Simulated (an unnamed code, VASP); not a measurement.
**Ni3Ge: VASP beside the unnamed code**

File POSCAR:

```
Ni3Ge
1.0
    3.4921308755      0.0330371922      0.0133476459
    0.0330371922      3.5189143404     -0.0344976617
    0.0133476459     -0.0344976617      3.5199447481
Ni Ge
3 1
Direct
    0.4739496166      0.0232595574      0.5124385135
   -0.0224428142      0.4625648026      0.4958186937
    0.4663278887      0.5002115001     -0.0363427871
   -0.0032233850      0.0275891387     -0.0046931609
```

INCAR.step1

```
SYSTEM = Ni3Ge
PREC = Accurate ; ENCUT = 520
ISMEAR = 0 ; SIGMA = 0.1
LREAL = .FALSE. ; LASPH = .TRUE.
NELM = 60 ; NBANDS = 30
GGA = PE ; ALGO = Normal
EDIFF = 1E-4 ; LWAVE = .TRUE.
LCHARG = .FALSE.
```

The input INCAR.step2:

```
SYSTEM = Ni3Ge
PREC = Accurate ; ENCUT = 520
EDIFF = 1E-6 ; ISMEAR = 0
SIGMA = 0.1 ; LREAL = .FALSE.
LASPH = .TRUE. ; NELM = 60
ALGO = Normal ; ISIF = 2
LWAVE = .FALSE. ; LCHARG = .FALSE.
METAGGA = R2SCAN ; LMIXTAU = .TRUE.
NBANDS = 30 ; ISTART = 1
```

KPOINTS

```
regular mesh
0
G
  8 8 8
  0 0 0
```

Input for the unnamed code:

```yaml
crystal:
  lattice:
    - [3.4921308755, 0.0330371922, 0.0133476459]
    - [0.0330371922, 3.5189143404, -0.0344976617]
    - [0.0133476459, -0.0344976617, 3.5199447481]
  atoms:
    - { symbol: Ni, position: [0.4739496166, 0.0232595574, 0.5124385135] }
    - { symbol: Ni, position: [-0.0224428142, 0.4625648026, 0.4958186937] }
    - { symbol: Ni, position: [0.4663278887, 0.5002115001, -0.0363427871] }
    - { symbol: Ge, position: [-0.003223385, 0.0275891387, -0.0046931609] }
basis:
  ecutwfc: 600
kpoints:
  mp_grid: { grid: [8, 8, 8] }
hamiltonian:
  xc: r2scan
scf:
  occupations: { method: gaussian, width: 0.1 }
output:
  forces: true
  stress: true
  eigenvalues: true
```

Change from the starting cell: ecut displaced: 600 eV.

Alike in both runs: task single point; functional r2SCAN; k mesh 8 × 8 × 8; occupations gaussian, width 0.1 eV; no spin polarisation.

|  | VASP | unnamed code |
| --- | --- | --- |
| version | VASP 6.6.1 | unnamed code |
| potentials or method | VASP PAW PBE potentials, release 64 (Ni, Ge_d), cutoff 520 eV | scalar-relativistic, plane waves, PAW |
| valence electrons in the cell | 44 | 68 |

```tsv
	VASP	unnamed code	unnamed code less VASP
gap on the k mesh at the Fermi level (eV)	none	none	-
pressure (GPa)	11.2	10.9	-0.25
traceless stress, the component that is largest in VASP (GPa)	3.97	3.96	-0.005
rms of the force components (eV/Å)	1.257	1.253	-0.0040
```

VASP's potentials were made for PBE, not for r2SCAN. Atom by atom the forces differ by 0.007 eV/Å (rms over components). A gap of «none» marks a metal or a gap that the smearing closes. VASP's potentials hold 44 valence electrons a cell and the unnamed code's 68, so a difference there can come from the potentials and not from the codes.

How long it took:

|  | VASP | unnamed code |
| --- | --- | --- |
| wall time | not given | 68 s |
| run on | 1 core | 1 thread |
| processor | Intel Xeon Platinum 8488C (Sapphire Rapids) | Intel Xeon 6975P-C (Granite Rapids) |
| launch command | `mpirun -np 1 vasp_std > vasp.out` | `dft run input.yaml --threads 1 --pin off --max-ram 2560MiB --backend cpu --events-out ev --progress --plain --runs-dir out` |

Each time is that of a single run on a host shared with other jobs, which can slow it. A time includes anything else that the run computed. The unnamed code was a development build. These times show the scale of the cost.
